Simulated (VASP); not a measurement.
The system is Ti3SiN.

```
Ti Si N
1.0
     3.95049    0.00000    0.00000
     0.00000    3.95049    0.00000
     0.00000    0.00000    3.95049
Ti Si N
3 1 1
Direct
  0.50000 0.00000 0.00000
  0.00000 0.50000 0.00000
  0.00000 0.00000 0.50000
  0.50000 0.50000 0.50000
  0.00000 0.00000 0.00000
```

The cell was generated, and may not be a known phase.

```yaml
Program: VASP 6.6.1
Task: relaxation of cell and atoms
Functional: PBE
Potentials_or_basis: VASP PAW PBE potentials, release 64 (Ti_sv, Si, N)
Cutoff: 600 eV
k_mesh: 4 × 4 × 4
Occupations: gaussian, width 0.1 eV
Spin: collinear spin
Starting_moments: "[1.0, -1.0, 1.0, 0.0, 0.0] μB"
```

At the start: pressure 20.7 GPa; volume 12.33 Å³/atom.

**Question.** Where does the relaxation end?

**Answer.** Over 3 steps the energy falls by 75.3 meV/atom and the volume is 13.63 Å³/atom (+10.6 %); space group Pm-3m (No. 221, to 0.1 Å) before and after; moment 0.80 μB per cell.

Step by step:
```
step  energy change (eV)  largest force (eV/Å)  pressure (GPa)  volume (Å³)
   1              0.0000                0.0000           20.70        61.65
   2              0.1308                0.0000          -16.07        76.99
   3             -0.3766                0.0000           -0.35        68.16
```

Final structure:
```
CELL_PARAMETERS angstrom
4.08493 0.00000 0.00000
0.00000 4.08492 0.00000
0.00000 0.00000 4.08493
ATOMIC_POSITIONS crystal
Ti 0.50000 0.00000 0.00000
Ti 0.00000 0.50000 0.00000
Ti 0.00000 0.00000 0.50000
Si 0.50000 0.50000 0.50000
N 0.00000 0.00000 0.00000
```

Caveat: the k points lie up to 0.38 Å⁻¹ apart in the final cell; a moment this small can come from the mesh or the smearing.

Time and hardware: the PBE cell relaxation behind this (5 atoms in its input) took 2.9 min of wall time on one MPI rank of Intel Xeon Platinum 8488C (Sapphire Rapids). Command: `mpirun -np 1 vasp_std > vasp.out`. The host was shared with other jobs, which can slow a run.
